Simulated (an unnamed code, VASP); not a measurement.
# SnO2: VASP beside the unnamed code

```
Sn O
1.0
     4.82719    0.00000    0.00000
     0.00000    4.82719    0.00000
     0.19429    0.00000    3.23815
Sn O
2 4
Cartesian
  2.5107 2.4136 1.6191
  0.0000 0.0000 0.0000
  1.0351 3.8979 1.6021
  3.9864 0.9293 1.6360
  1.4756 1.4843 0.0169
  3.3515 3.3429 -0.0169
```

Change from the starting cell: shear of c along a, cell held, atoms relaxed: +6.0 %.

Alike in both runs: task relaxation of the atoms; functional PBE; k mesh 6 × 6 × 8; occupations gaussian, width 0.02 eV; no spin polarisation.

|  | VASP | unnamed code |
| --- | --- | --- |
| version | VASP 6.6.1 | unnamed code |
| potentials or method | VASP PAW PBE potentials, release 64 (Sn_d, O) | scalar-relativistic, plane waves, PAW |
| plane-wave cutoff (eV) | 520 | 420 |
| valence electrons in the cell | 52 | 52 |

```tsv
	VASP	unnamed code	unnamed code less VASP
gap on the k mesh at the Fermi level, each at its own relaxed structure (eV)	0.64	0.66	+0.018
```

The unnamed code's warnings: stress scf threshold loose.

How long it took:

- unnamed code: 12 s of wall time on 1 thread of an AMD EPYC 9R45 (Zen 5), started by `dft run input.yaml --threads 1 --pin off --max-ram 2560MiB --backend cpu --events-out ev --progress --plain --runs-dir out`.

Each time is that of a single run on a shared host, so it is rough. The unnamed code's time covers its whole relaxation, of 3 steps. The unnamed code was a development build. These times show the scale of the cost.
